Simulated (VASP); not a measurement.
Write the native input for VASP 6.6.1 that does the following.

* Task: single point
* Functional: PBE
* Potentials or basis: VASP PAW PBE potentials, release 64 (Ti_sv, Sn_d)
* Cutoff: 400 eV
* k mesh: 4 × 4 × 2
* Occupations: methfessel-paxton, width 0.1 eV
* Spin: no spin polarisation
* Dipole correction: no
* Further INCAR settings: ALGO = Normal; EDIFF = 1e-06; NBANDS = 104

The structure of Ti14Sn (a cell with a defect) lies in POSCAR:

```
Ti14Sn
1.0
    5.8787149800      0.0000000600      0.0000000000
   -2.9393575400      5.0911164800      0.0000000000
    0.0000000000      0.0000000000      9.2970418700
Ti Sn
14 1
Direct
    0.1671126255      0.3305465504      0.1269487668
    0.3354811365      0.1620520731      0.8655541314
    0.1588062265      0.8355831196      0.1173173161
    0.3096918975      0.7109888363      0.3606304077
    0.1936453437      0.7823065931      0.6313780321
    0.3441524104      0.6568217389      0.8746093772
    0.6618103230      0.3391112671      0.1178305977
    0.7874680924      0.1888271377      0.3610669982
    0.7156857131      0.3046928828      0.6318464606
    0.8406438852      0.1538063316      0.8751114724
    0.6554283779      0.8425424909      0.1209416948
    0.8053222694      0.6935604333      0.3631422819
    0.6984815717      0.8002759265      0.6292960795
    0.8474971976      0.6504290291      0.8715260309
    0.2517642415      0.2465284363      0.4962235370
```

One way to write it, as run:

INCAR

```
SYSTEM = Ti14Sn
PREC = Accurate ; ENCUT = 400
EDIFF = 1E-6 ; ISMEAR = 1
SIGMA = 0.1 ; LREAL = .FALSE.
LASPH = .TRUE. ; NELM = 120
ALGO = Normal ; ISIF = 2
LWAVE = .FALSE. ; LCHARG = .TRUE.
GGA = PE ; LELF = .TRUE.
LVHAR = .TRUE. ; NBANDS = 104
GGA_COMPAT = .FALSE.
```

KPOINTS

```
Automatic mesh
0
G
  4 4 2
  0 0 0
```

Potentials or basis: VASP PAW PBE potentials, release 64 (Ti_sv, Sn_d).

Run with:

```bash
$ cat potpaw_PBE.64/Ti_sv/POTCAR potpaw_PBE.64/Sn_d/POTCAR > POTCAR
$ mpirun -np 1 vasp_std > vasp.out
```

Results of the run:

```
Pressure               : -3.2 GPa
Largest force          : 0.022 eV/Å
Band gap on the k mesh : zero (bands 91 and 92 overlap by 0.40 eV)
```

Caveat: spin-orbit coupling is left out, which moves the levels of the heavy elements.

It took 12 min on 1 thread of Intel(R) Xeon(R) Platinum 8375C CPU @ 2.90GHz (Ice Lake) (shared host), peak memory 0.47 GiB.
